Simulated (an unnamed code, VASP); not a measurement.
# One calculation of MnO, two programs

```
CELL_PARAMETERS angstrom
0.00000 2.40015 2.40015
2.40015 0.00000 2.40015
2.40015 2.40015 0.00000
ATOMIC_POSITIONS crystal
Mn 0.00000 0.00000 0.00000
O 0.25000 0.25000 0.25000
```

Alike in both runs: task single point; functional PBEsol; k mesh 14 × 14 × 14; occupations fermi-dirac, width 0.05 eV; collinear spin.

```csv
,VASP,unnamed code
version,VASP 6.6.1,unnamed code
potentials or method,"VASP PAW PBE potentials, release 64 (Mn_pv, O), cutoff 520 eV","all-electron LAPW, scalar-relativistic"
```

VASP gave:

* pressure (GPa): -4.5
* net moment per atom (μB): 2.50
* size of the moment on the site where the two differ most (μB): 4.41

**Question.** What did the unnamed code give for the same quantities?

**Answer.** Pressure (GPa): -4.8; net moment per atom (μB): 2.50; size of the moment on the site where the two differ most (μB): 4.30.

VASP's potentials were made for PBE, not for PBEsol. Site moments also hang on the region over which each program counts them. The unnamed code ran all-electron here, and VASP with PAW potentials.
